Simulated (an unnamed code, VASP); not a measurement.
Two plane-wave programs on PtS2

```
Pt S
1.0
     3.55264    0.00000    0.00000
    -1.77632    3.07668    0.00000
     0.00000    0.00000    5.02026
Pt S
1 2
Cartesian
  0.0000 0.0000 0.0000
  0.0000 2.0511 1.2228
  1.7763 1.0256 3.7975
```

Change from the starting cell: uniaxial_z strain -2.0%.

Alike in both runs: task single point; functional PBE; k mesh 12 × 12 × 6; occupations fermi-dirac, width 0.02 eV; no spin polarisation.

```csv
,VASP,unnamed code
version,VASP 6.6.1,unnamed code
potentials or method,"VASP PAW PBE potentials, release 64 (Pt, S)","plane waves, PAW"
plane-wave cutoff (eV),520,420
valence electrons in the cell,22,30
```

|  | VASP | unnamed code | unnamed code less VASP |
| --- | --- | --- | --- |
| pressure (GPa) | 3.8 | 4.2 | +0.46 |
| traceless stress, the component that is largest in VASP (GPa) | -0.94 | -1.08 | -0.145 |
| rms of the force components (eV/Å) | 0.018 | 0.037 | +0.0191 |

Atom by atom the forces differ by 0.019 eV/Å (rms over components). VASP's potentials hold 22 valence electrons a cell and the unnamed code's 30, so a difference there can come from the potentials and not from the codes.

Neither program's run includes spin-orbit coupling.

Time and hardware:

|  | VASP | unnamed code |
| --- | --- | --- |
| wall time | not given | 5.2 s |
| run on | 1 core | 2 threads |
| processor | Intel Xeon 6975P-C (Granite Rapids) | not recorded |
| launch command | `mpirun -np 1 vasp_std > vasp.out` | `dft run input.yaml --threads 2 --pin off --max-ram 2211MiB --backend cpu --events-out ev --progress --plain --runs-dir out` |

Each run was timed once on a host shared with other jobs, which can slow it. A time includes anything else that the run computed. The unnamed code was a development build. These times show the scale of the cost.
